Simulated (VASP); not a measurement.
A run of VASP 6.6.1 is set up as follows.

The input INCAR:

```
SYSTEM = HgOs
  PREC = Accurate
  ENCUT = 600
  EDIFF = 1E-7
  ISMEAR = 0
  SIGMA = 0.1
  LREAL = .FALSE.
  LASPH = .TRUE.
  NELM = 100
  ALGO = Fast
  ISIF = 3
  LWAVE = .FALSE.
  LCHARG = .FALSE.
  GGA = PE
  IBRION = 2
  NSW = 100
  EDIFFG = -0.01
```

The input KPOINTS:

```
Automatic mesh
0
G
  24 24 12
  0 0 0
```

POSCAR

```
HgOs
1.0
    2.8739903301      0.0000000000      0.0000000000
   -1.4369951651      2.4889486361      0.0000000000
    0.0000000000      0.0000000000      4.8051099353
Hg Os
1 1
Direct
    0.6666666667      0.3333333333      0.0000000000
    0.0000000000      0.0000000000      0.5000000000
```

Potentials or basis: VASP PAW PBE potentials, release 64 (Hg, Os).

The run is started by

```console
$ cat potpaw_PBE.64/Hg/POTCAR potpaw_PBE.64/Os/POTCAR > POTCAR
$ mpirun -np 1 vasp_std > vasp.out
```

(1) Estimate the relaxed volume.

(2) What does it give for the relaxed cell?

Answers

(1) 17.27 Å³/atom.

(2) a = 2.883 Å, b = 2.883 Å, c = 4.796 Å, α = 90.00°, β = 90.00°, γ = 120.00°.

The PBE cell relaxation behind this (2 atoms in its input) needed 9 min (wall time) on one MPI rank of Intel Xeon 6975P-C (Granite Rapids). The host was shared, so the time is rough.
